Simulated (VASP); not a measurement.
Wanted: the native input for a VASP 6.6.1 run.

```
Task                   : single point
Functional             : PBE
Potentials or basis    : VASP PAW PBE potentials, release 64 (B, As)
Cutoff                 : 520 eV
k mesh                 : 12 × 12 × 8
Occupations            : gaussian, width 0.1 eV
Spin                   : no spin polarisation
Dipole correction      : no
Further INCAR settings : ALGO = Normal; EDIFF = 1e-06; NBANDS = 18
```

The structure of B2As3 lies in POSCAR:

```
B2As3
1.0
    3.3079499928      0.0000000000      0.0000000000
   -1.6539749964      2.8647687282      0.0000000000
    0.0000000000      0.0000000000      8.0273934271
B As
2 3
Direct
    0.3333333333      0.6666666667      0.1998426894
    0.6666666667      0.3333333333      0.8001573106
    0.0000000000      0.0000000000      0.0000000000
    0.3333333333      0.6666666667      0.6889961387
    0.6666666667      0.3333333333      0.3110038613
```

The input as run:

INCAR

```
ALGO = Normal
EDIFF = 1E-6
ENCUT = 520
GGA = PE
ISIF = 2
ISMEAR = 0
LASPH = T
LCHARG = F
LREAL = F
LWAVE = F
NBANDS = 18
NELM = 80
PREC = Accurate
SIGMA = 0.1
```

KPOINTS

```
k-points
0
Gamma
  12 12 8
```

Potentials or basis: VASP PAW PBE potentials, release 64 (B, As).

The run is started by

```bash
$ cat potpaw_PBE.64/B/POTCAR potpaw_PBE.64/As/POTCAR > POTCAR
$ mpirun -np 1 vasp_std > vasp.out
```

It gave:

* Pressure: 0.4 GPa
* Largest force: 0.056 eV/Å
* Band gap on the k mesh: zero (an odd number of electrons rules out a gap without spin polarisation)

Caveat: this functional lacks dispersion, which binds layers or chains, so the pressure and a relaxed spacing across them are unreliable; an odd number of electrons without spin polarisation forces a metal; a magnetic or distorted state may lie lower.

Wall time 3.1 min on 1 thread of Intel(R) Xeon(R) Platinum 8375C CPU @ 2.90GHz (Ice Lake), on a shared host, peak memory 0.31 GiB.
